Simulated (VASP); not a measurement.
Set up this calculation in VASP 6.6.1, as the native input.

```
Task                   : single point
Functional             : PBE
Potentials or basis    : VASP PAW PBE potentials, release 64 (Ti_sv, O)
Cutoff                 : 520 eV
k mesh                 : 6 × 6 × 6
Occupations            : gaussian, width 0.05 eV
Spin                   : no spin polarisation
Hubbard terms          : Ti d U = 4.0 eV
Dipole correction      : no
Further INCAR settings : ALGO = Normal; EDIFF = 1e-06; NBANDS = 33
```

The structure of TiO2 lies in POSCAR:

```
TiO2
1.0
    2.6992577421     -2.6993327510     -0.0201419663
    2.6992577421      2.6993327510     -0.0201419663
   -2.6626393613      0.0000000000      4.9098560589
Ti O
2 4
Direct
    0.1250069486      0.8749930514      0.2500000000
    0.8749930514      0.1250069486      0.7500000000
    0.3302226688      0.0802459441      0.6604550595
    0.6697773312      0.9197540559      0.3395449405
    0.9197540559      0.6697773312      0.8395449405
    0.0802459441      0.3302226688      0.1604550595
```

These files were run (other wordings do the same):

INCAR

```
PREC = Accurate
ENCUT = 520
EDIFF = 1E-6
ISMEAR = 0
SIGMA = 0.05
LREAL = F
LASPH = T
NELM = 150
ALGO = Normal
ISIF = 2
LWAVE = F
LCHARG = T
LMAXMIX = 4
LDAU = T
LDAUTYPE = 2
LDAUL = 2 -1
LDAUU = 4 0
LDAUJ = 0 0
LDAUPRINT = 1
GGA = PE
LELF = T
LVHAR = T
NBANDS = 33
```

KPOINTS

```
regular mesh
0
Gamma
  6 6 6
```

Potentials or basis: VASP PAW PBE potentials, release 64 (Ti_sv, O).

Run with:

```sh
$ cat potpaw_PBE.64/Ti_sv/POTCAR potpaw_PBE.64/O/POTCAR > POTCAR
$ mpirun -np 1 vasp_std > vasp.out
```

Results of the run:

The pressure is 4.2 GPa. The largest force is 0.152 eV/Å. The band gap on the k mesh is 2.72 eV (least direct gap 2.97 eV).

Caveat: the cell stands under pressure.

Run time: 2.7 min on 1 thread of Intel(R) Xeon(R) Platinum 8259CL CPU @ 2.50GHz (Skylake/Cascade Lake) (shared host), peak memory 0.25 GiB.
